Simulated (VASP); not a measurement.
BaSrAl4:

```xyz
6
Lattice="0.0000 4.1143 4.1143 4.1143 0.0000 4.1143 4.1143 4.1143 0.0000" Properties=species:S:1:pos:R:3 pbc="T T T"
Ba    0.0000    0.0000    0.0000
Sr    6.1715    6.1715    6.1715
Al    3.0865    5.1421    5.1421
Al    3.0865    3.0865    3.0865
Al    5.1421    3.0865    5.1421
Al    5.1421    5.1421    3.0865
```

The cell was generated, and may not be a known phase.

- Program: VASP 6.6.1
- Task: relaxation of cell and atoms
- Functional: PBE
- Potentials or basis: VASP PAW PBE potentials, release 64 (Ba_sv, Sr_sv, Al)
- Cutoff: 600 eV
- k mesh: 8 × 8 × 8
- Occupations: gaussian, width 0.1 eV
- Spin: no spin polarisation

At the start: pressure 3.6 GPa; volume 23.22 Å³/atom.

Where does the relaxation end?

Over 3 steps the energy falls by 17.4 meV/atom and the volume is 24.88 Å³/atom (+7.2 %); space group F-43m (No. 216, to 0.1 Å) before and after.

Step by step:
| step | energy change (eV) | largest force (eV/Å) | pressure (GPa) | volume (Å³) |
| --- | --- | --- | --- | --- |
| 1 | 0.0000 | 0.0077 | 3.55 | 139.29 |
| 2 | -0.1039 | 0.0033 | -0.19 | 149.93 |
| 3 | -0.1043 | 0.0036 | 0.00 | 149.27 |

Final structure:
```xyz
6
Lattice="0.0000 4.2103 4.2103 4.2103 0.0000 4.2103 4.2103 4.2103 0.0000" Properties=species:S:1:pos:R:3 pbc="T T T"
Ba    0.0000    0.0000    0.0000
Sr    6.3155    6.3155    6.3155
Al    3.1583    5.2623    5.2623
Al    3.1583    3.1583    3.1583
Al    5.2623    3.1583    5.2623
Al    5.2623    5.2623    3.1583
```

Timing: the PBE cell relaxation behind this (6 atoms in its input) took 15 min (wall time) on one MPI rank of Intel Xeon Platinum 8259CL (Skylake/Cascade Lake). Command: `mpirun -np 1 vasp_std > vasp.out`. The host was shared with other jobs.
